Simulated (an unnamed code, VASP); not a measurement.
# Be2C: VASP beside the unnamed code

```
C Be
1.0
     0.00000    2.12080    2.12080
     2.12080    0.00000    2.12080
     2.12080    2.12080    0.00000
C Be
1 2
Direct
  0.00000 0.00000 0.00000
  0.75000 0.75000 0.75000
  0.25000 0.25000 0.25000
```

Alike in both runs: task single point; functional LDA; k mesh 11 × 11 × 11; occupations fermi-dirac, width 0.05 eV; no spin polarisation.

|  | VASP | unnamed code |
| --- | --- | --- |
| version | VASP 6.6.1 | unnamed code |
| potentials or method | VASP PAW LDA potentials, release 64 (C, Be) | unnamed-code PAW |
| plane-wave cutoff (eV) | 600 | 420 |
| valence electrons in the cell | 8 | 8 |

```tsv
	VASP	unnamed code	unnamed code less VASP
gap on the k mesh at the Fermi level (eV)	1.30	1.31	+0.007
least direct gap on the mesh (eV)	4.14	4.14	+0.004
pressure (GPa)	4.7	4.2	-0.52
```

LDA's correlation is that of Perdew and Zunger in VASP and of Perdew and Wang (1992) in the unnamed code.

Noted on the unnamed code's run: odd divisions of the mesh miss points on the zone boundary, where band edges often lie, so the gap on the mesh can be too wide.

How long it took:

|  | VASP | unnamed code |
| --- | --- | --- |
| wall time | not given | 0.43 s |
| run on | 1 core | 2 threads |
| processor | Intel Xeon 8259CL | AMD EPYC 7B13 (Zen 3) |
| launch command | `mpirun -np 1 vasp_std > vasp.out` | `dft run input.yaml --threads 2 --pin off --max-ram 5632MiB --backend cpu --events-out ev --progress --plain --runs-dir out` |

Each run was timed once on a host shared with other jobs, which can slow it. A run may also have computed things that aren't shown. The unnamed code was a development build. These times show the scale of the cost.
